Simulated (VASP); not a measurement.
# AlGa3As4 (Pmm2) in VASP: a series of runs

Runs on AlGa3As4. Level: PBE. Tasks: relaxation of cell and atoms, single point.

All numbers are computed with VASP 6.6.1; they aren't measurements. Logs are shortened: lines on timing, memory, paths and dates and some standing lists are left out, and cuts for length are marked.

### Step 1. The cell of the first run

The structure is orthorhombic, space group Pmm2 (No. 25). Conventional cell: a = 3.870 Å, b = 7.739 Å, c = 5.473 Å, α = 90.00°, β = 90.00°, γ = 90.00°. Within 3.1 Å of Al (site symmetry mm2) lie 4 As at 2.37 Å. As (site symmetry mm2) has 2 Al at 2.37 Å and 2 Ga at 2.37 Å within 3.1 Å. Within 3.1 Å of As (site symmetry m) lie 3 Ga at 2.37 Å and 1 Al at 2.37 Å. Within 3.1 Å of As (site symmetry mm2) lie 4 Ga at 2.37 Å. Ga (site symmetry m) has 4 As at 2.37 Å within 3.1 Å. Ga (site symmetry mm2) has 4 As at 2.37 Å within 3.1 Å.

### Step 2. Relaxation of cell and atoms, PBE

The input, INCAR:

```
  ALGO = Normal
  EDIFF = 1E-6
  EDIFFG = -0.005
  ENCUT = 600
  GGA = PE
  IBRION = 2
  ISIF = 3
  ISMEAR = -1
  LASPH = True
  LCHARG = False
  LREAL = False
  LWAVE = False
  NELM = 100
  NSW = 80
  PREC = Accurate
  SIGMA = 0.02
```

The input, KPOINTS:

```
k-points
0
Gamma
  6 4 4
```

The input, POSCAR:

```
AlGa3As4
1.0
    3.8697038956      0.0000000000      0.0000000000
    0.0000000000      7.7394077913      0.0000000000
    0.0000000000      0.0000000000      5.4725877316
Al As Ga
1 4 3
Direct
    0.0000000000      0.0000000000      0.0000000000
    0.5000000000      0.0000000000      0.2500000000
    0.0000000000      0.2500000000      0.7500000000
    0.5000000000      0.5000000000      0.2500000000
    0.0000000000      0.7500000000      0.7500000000
    0.5000000000      0.2500000000      0.5000000000
    0.0000000000      0.5000000000      0.0000000000
    0.5000000000      0.7500000000      0.5000000000
```

Potentials or basis: VASP PAW PBE potentials, release 64 (Al, As, Ga_d).

Run with:

```sh
$ cat potpaw_PBE.64/Al/POTCAR potpaw_PBE.64/As/POTCAR potpaw_PBE.64/Ga_d/POTCAR > POTCAR
$ mpirun -np 1 vasp_std > vasp.out
```

OUTCAR:

```text
EDIFF = 1E-6
   EDIFFG = -0.005
   ENCUT = 600
   GGA = PE
   IBRION = 2
   ISIF = 3
   ISMEAR = -1
   LASPH = True
   LREAL = False
   NELM = 100
   NSW = 80
   PREC = Accurate

 ion  position               nearest neighbor table
   1  0.000  0.000  0.000-   2 2.37   2 2.37   5 2.37   3 2.37
   2  0.500  0.000  0.250-   1 2.37   1 2.37   8 2.37   6 2.37
   3  0.000  0.250  0.750-   6 2.37   6 2.37   7 2.37   1 2.37
   4  0.500  0.500  0.250-   7 2.37   7 2.37   8 2.37   6 2.37
   5  0.000  0.750  0.750-   8 2.37   8 2.37   1 2.37   7 2.37
   6  0.500  0.250  0.500-   3 2.37   3 2.37   4 2.37   2 2.37
   7  0.000  0.500  0.000-   4 2.37   4 2.37   5 2.37   3 2.37
   8  0.500  0.750  0.500-   5 2.37   5 2.37   2 2.37   4 2.37

  LATTYP: Found a simple orthorhombic cell.
 ALAT       =     3.8697038956
 B/A-ratio  =     1.4142135624
 C/A-ratio  =     2.0000000000

  Lattice vectors:

 A1 = (  -3.8697038956,   0.0000000000,   0.0000000000)
 A2 = (   0.0000000000,   0.0000000000,   5.4725877316)
 A3 = (   0.0000000000,   7.7394077913,   0.0000000000)

Analysis of symmetry for initial positions (statically):
=====================================================================
 Subroutine PRICEL returns:
 Original cell was already a primitive cell.

 Routine SETGRP: Setting up the symmetry group for a
 simple orthorhombic supercell.

 Subroutine GETGRP returns: Found  4 space group operations
 (whereof  4 operations were pure point group operations)
 out of a pool of  8 trial point group operations.

The static configuration has the point symmetry C_2v.

Analysis of symmetry for dynamics (positions and initial velocities):
=====================================================================
 Subroutine PRICEL returns:
 Original cell was already a primitive cell.

 Routine SETGRP: Setting up the symmetry group for a
 simple orthorhombic supercell.

 Subroutine GETGRP returns: Found  4 space group operations
 (whereof  4 operations were pure point group operations)
 out of a pool of  8 trial point group operations.

The dynamic configuration has the point symmetry C_2v.

 Subroutine INISYM returns: Found  4 space group operations
 (whereof  4 operations are pure point group operations),
 and found     1 'primitive' translations

----------------------------------------------------------------------------------------

                                     Primitive cell

  volume of cell :     163.8997

  direct lattice vectors                    reciprocal lattice vectors
     3.869703896  0.000000000  0.000000000     0.258417705  0.000000000  0.000000000
     0.000000000  7.739407791  0.000000000     0.000000000  0.129208853  0.000000000
     0.000000000  0.000000000  5.472587732     0.000000000  0.000000000  0.182728912

[... 96 lines left out ...]
   LREAL  =      F    real-space projection
   EDIFFG = -.5E-02   stopping-criterion for IOM
   NSW    =     80    number of steps for IOM
   IBRION =      2    ionic relax: 0-MD 1-quasi-New 2-CG
   NFREE  =      1    steps in history (QN), initial steepest desc. (CG)
   ISIF   =      3    stress and relaxation
   ISYM   =      2    0-nonsym 1-usesym 2-fastsym
   POTIM  = 0.5000    time-step for ionic-motion
   TEBEG  =    0.0;   TEEND  =   0.0 temperature during run
   PSTRESS=    0.0 pullay stress
   NELECT =      62.0000    total number of electrons
   NUPDOWN=      -1.0000    fix difference up-down
   EMIN   =  10.00;   EMAX   =-10.00  energy-range for DOS
   EFERMI =   0.00;   METHOD = LEGACY
   ISMEAR =    -1;   SIGMA  =   0.02  broadening in eV -4-tet -1-fermi 0-gaus
   EFERMI_NEDOS =   21; number of points for ismear=-14 and -15
   IALGO  =     38    algorithm
   IMIX   =      4    mixing-type and parameters
     AMIX     =   0.40;   BMIX     =  1.00
     AMIX_MAG =   1.60;   BMIX_MAG =  1.00
  volume/ion in A,a.u.               =      20.49       138.26
  Fermi-wavevector in a.u.,A,eV,Ry     =   1.183984  2.237406 19.072907  1.401819
  Thomas-Fermi vector in A             =   2.320208
   LORBIT       =      0    0 simple, 1 ext, 2 COOP (PROOUT), +10 PAW based schemes
   GGA     = PE    functional components
   LHFCALC =     F    Hartree Fock is set to
   AEXX    =    0.0000 exact exchange contribution
   IVDW    =     0    specifies the selected vdW correction
   LEPSILON=     F    determine dielectric tensor
   LRPA    =     F    only Hartree local field effects (RPA)
 conjugate gradient relaxation of ions
 non-spin polarized calculation
  energy-cutoff  :      600.00
  volume of cell :      163.90
 maximum number of plane-waves:      5528
 NGX is ok and might be reduce to    32
   NGX = 15   NGY = 31   NGZ = 21

--------------------------------------- Ionic step        1  -------------------------------------------

 number of electron      62.0000022 magnetization

 Free energy of the ion-electron system (eV)
  ---------------------------------------------------
  ext. energy  EPLUGINS =         0.00000000
  ---------------------------------------------------
  free energy    TOTEN  =       -33.28122491 eV

  energy without entropy =      -33.28122491  energy(sigma->0) =      -33.28122491

 E-fermi :   5.3335     XC(G=0):  -9.8869

 val. band max:        4.8781650676   @ k =   0.0000   0.0000   0.0000
 cond. band min:       6.1200830842   @ k =   0.5000   0.0000   0.0000
 fundamental gap:      1.2419180166
 Fermi energy:         5.3334721998

 k-point     1 :       0.0000    0.0000    0.0000
  band No.  band energies     occupation
      1     -10.1561      2.00000
      2     -10.0977      2.00000
      3     -10.0911      2.00000
      4     -10.0132      2.00000
      5     -10.0113      2.00000
      6     -10.0038      2.00000
[... 1070 lines left out ...]
  FREE ENERGIE OF THE ION-ELECTRON SYSTEM (eV)
  ---------------------------------------------------
  free  energy   TOTEN  =       -34.1772377106 eV

  energy  without entropy=      -34.1772376723  energy(sigma->0) =      -34.17723769

[... ionic steps 4 to 10 ...]

--------------------------------------- Ionic step       11  -------------------------------------------

 number of electron      62.0000043 magnetization

------------------------ aborting loop because EDIFF is reached ----------------------------------------
[... 79 lines left out ...]
--------------------------------------- Ionic step       13  -------------------------------------------

 number of electron      62.0000043 magnetization

 Free energy of the ion-electron system (eV)
  ---------------------------------------------------
  ext. energy  EPLUGINS =         0.00000000
  ---------------------------------------------------
  free energy    TOTEN  =       -34.17778741 eV

  energy without entropy =      -34.17778737  energy(sigma->0) =      -34.17778739

 E-fermi :   3.7670     XC(G=0):  -9.2461

 val. band max:        3.4945281001   @ k =   0.0000   0.0000   0.0000
 cond. band min:       4.0202882937   @ k =   0.0000   0.0000   0.0000
 fundamental gap:      0.5257601936
 Fermi energy:         3.7669914682

 k-point     1 :       0.0000    0.0000    0.0000
  band No.  band energies     occupation
      1     -11.2168      2.00000
      2     -11.1802      2.00000
      3     -11.1751      2.00000
      4     -11.1328      2.00000
      5     -11.1309      2.00000
      6     -11.1268      2.00000
[... 986 lines left out ...]
  FREE ENERGIE OF THE ION-ELECTRON SYSTEM (eV)
  ---------------------------------------------------
  free  energy   TOTEN  =       -34.1777874098 eV

  energy  without entropy=      -34.1777873721  energy(sigma->0) =      -34.17778739

 reached required accuracy - stopping structural energy minimisation
```

OSZICAR:

```text
N       E                     dE             d eps       ncg     rms          rms(c)
DAV:   1     0.555862721667E+03    0.55586E+03   -0.30077E+04  2763   0.242E+03
DAV:   2     0.541371668159E+02   -0.50173E+03   -0.48663E+03  2887   0.608E+02
DAV:   3    -0.292457054908E+02   -0.83383E+02   -0.79462E+02  3150   0.172E+02
[... 96 lines left out ...]
       N       E                     dE             d eps       ncg     rms          rms(c)
DAV:   1    -0.341777827595E+02   -0.92494E-05   -0.38677E-03  3096   0.325E-01    0.201E-02
DAV:   2    -0.341777895878E+02   -0.68284E-05   -0.12861E-04  3768   0.827E-02    0.111E-02
DAV:   3    -0.341777874917E+02    0.20962E-05   -0.42531E-06  2823   0.175E-02    0.376E-03
DAV:   4    -0.341777874098E+02    0.81877E-07   -0.13583E-06  1701   0.847E-03
  13 F= -.34177787E+02 E0= -.34177787E+02  d E =-.219491E-04
```

Wall time 16 min (1 thread of Intel Xeon 6975P-C (Granite Rapids), shared host); peak memory 0.46 GiB.

Results:

```
Free energy                           : -34.1778 eV
Relaxed volume                        : 23.71 Å³/atom
Relaxed cell                          : a = 4.067 Å, b = 8.128 Å, c = 5.737 Å, α = 90.00°, β = 90.00°, γ = 90.00°
Space group after relaxing (to 0.1 Å) : Pmm2 (No. 25)
Energy gained by relaxing             : 112.1 meV/atom
Ionic steps                           : 13
Pressure after relaxing               : 0.0 GPa
Band gap on the k mesh                : 0.53 eV
```

Forces on the atoms (eV/Å):
```
Al   0.000  0.000  0.003
As   0.000  0.000 -0.001
As   0.000 -0.002  0.000
As   0.000  0.000  0.000
As   0.000  0.002  0.000
Ga   0.000 -0.001  0.000
Ga   0.000  0.000 -0.003
Ga   0.000  0.001  0.000
```

Step by step:
```csv
step,energy change (eV),largest force (eV/Å),pressure (GPa),volume (Å³)
1,0.0000,0.1025,12.72,163.90
2,-0.6734,0.0692,-4.05,205.60
3,-0.8960,0.0679,-0.01,189.62
4,-0.8956,0.0680,0.22,189.08
5,-0.8960,0.0336,0.20,189.09
6,-0.8962,0.0139,0.19,189.11
7,-0.8965,0.0087,0.02,189.57
8,-0.8965,0.0072,0.02,189.61
9,-0.8965,0.0068,-0.02,189.70
10,-0.8965,0.0101,0.02,189.66
11,-0.8965,0.0069,0.00,189.68
12,-0.8965,0.0058,0.01,189.68
13,-0.8966,0.0027,0.01,189.67
```

Final structure:
```xyz
8
Lattice="4.0674 0.0000 0.0000 0.0000 8.1275 0.0000 0.0000 0.0000 5.7374" Properties=species:S:1:pos:R:3 pbc="T T T"
Al    4.0674    0.0000    0.0038
As    2.0337    0.0000    1.4249
As    4.0674    2.0261    4.3069
As    2.0337    4.0638    1.4332
As    4.0674    6.1014    4.3069
Ga    2.0337    2.0322    2.8692
Ga    4.0674    4.0638    5.7356
Ga    2.0337    6.0953    2.8692
```

Caveat: the volume moved by over 15 % at a fixed basis, so the end points are rough; semilocal functionals underestimate gaps, and a narrow one can read as zero. A k mesh can miss the band edges.

### Step 3. Single point, PBE

This run uses another cell than the first one, of 23.65 Å³/atom.

The input, INCAR:

```
PREC = Accurate
ENCUT = 510
EDIFF = 1E-6
ISMEAR = -1
SIGMA = 0.02
LREAL = F
LASPH = T
NELM = 120
ALGO = Normal
ISIF = 2
LWAVE = F
LCHARG = T
GGA = PE
LELF = T
LVHAR = T
NBANDS = 61
GGA_COMPAT = F
```

The input, KPOINTS:

```
Automatic mesh
0
Gamma
  6 4 4
```

The input, POSCAR:

```
AlGa3As4
1.0
    4.0634929332      0.0000000000      0.0000000000
    0.0000000000      8.1216928911      0.0000000000
    0.0000000000      0.0000000000      5.7329422083
Al As Ga
1 4 3
Direct
    0.0000000000      0.0000000000      0.0007493483
    0.5000000000      0.0000000000      0.2484710381
    0.0000000000      0.2492726751      0.7506776818
    0.5000000000      0.5000000000      0.2497904025
    0.0000000000      0.7507273249      0.7506776818
    0.5000000000      0.2500316559      0.5000598816
    0.0000000000      0.5000000000     -0.0004859157
    0.5000000000      0.7499683441      0.5000598816
```

Potentials or basis: VASP PAW PBE potentials, release 64 (Al, As_d, Ga_d).

Run with:

```sh
$ cat potpaw_PBE.64/Al/POTCAR potpaw_PBE.64/As_d/POTCAR potpaw_PBE.64/Ga_d/POTCAR > POTCAR
$ mpirun -np 1 vasp_std > vasp.out
```

Wall time 3 min (1 thread of AMD EPYC 9R45 (Zen 5), shared host); peak memory 0.44 GiB.

Results (log left out):

```yaml
Free_energy: -34.2405 eV
Pressure: 0.1 GPa
Largest_force: 0.016 eV/Å
Band_gap_on_the_k_mesh: 0.54 eV
```

Forces on the atoms (eV/Å):
```
Al   0.000  0.000  0.001
As   0.000  0.000 -0.016
As   0.000 -0.012  0.006
As   0.000  0.000 -0.003
As   0.000  0.012  0.006
Ga   0.000  0.000  0.001
Ga   0.000  0.000  0.002
Ga   0.000  0.000  0.001
```

Levels at points of the mesh, in eV from the valence-band top:
```
           k point  band 47  band 48  band 49  band 50  band 51  band 52  band 53  band 54  band 55  band 56
(0.00, 0.00, 0.00)    -1.11    -1.06    -0.01     0.00     0.00     0.54     1.55     1.81     2.72     2.93
(0.50, 0.00, 0.00)    -2.40    -2.40    -2.40    -1.10    -1.06     1.55     1.55     1.59     1.95     2.73
(0.00, 0.50, 0.00)    -2.02    -1.24    -1.15    -0.32    -0.17     1.96     2.09     2.17     2.57     4.04
(0.50, 0.50, 0.00)    -2.73    -2.24    -2.22    -2.21    -2.21     2.60     2.60     2.64     2.88     3.09
(0.00, 0.00, 0.50)    -1.46    -1.03    -1.01    -0.98    -0.97     0.93     1.28     2.03     2.33     3.27
(0.50, 0.00, 0.50)    -3.01    -1.04    -1.01    -0.97    -0.97     0.93     1.37     4.50     4.50     4.51
(0.00, 0.50, 0.50)    -1.47    -1.41    -1.25    -1.24    -1.23     2.13     2.17     2.24     2.73     4.11
(0.50, 0.50, 0.50)    -2.81    -1.76    -1.74    -1.70    -1.68     2.84     2.98     3.00     3.52     4.09
```

Caveat: semilocal functionals underestimate gaps, and a narrow one can read as zero.
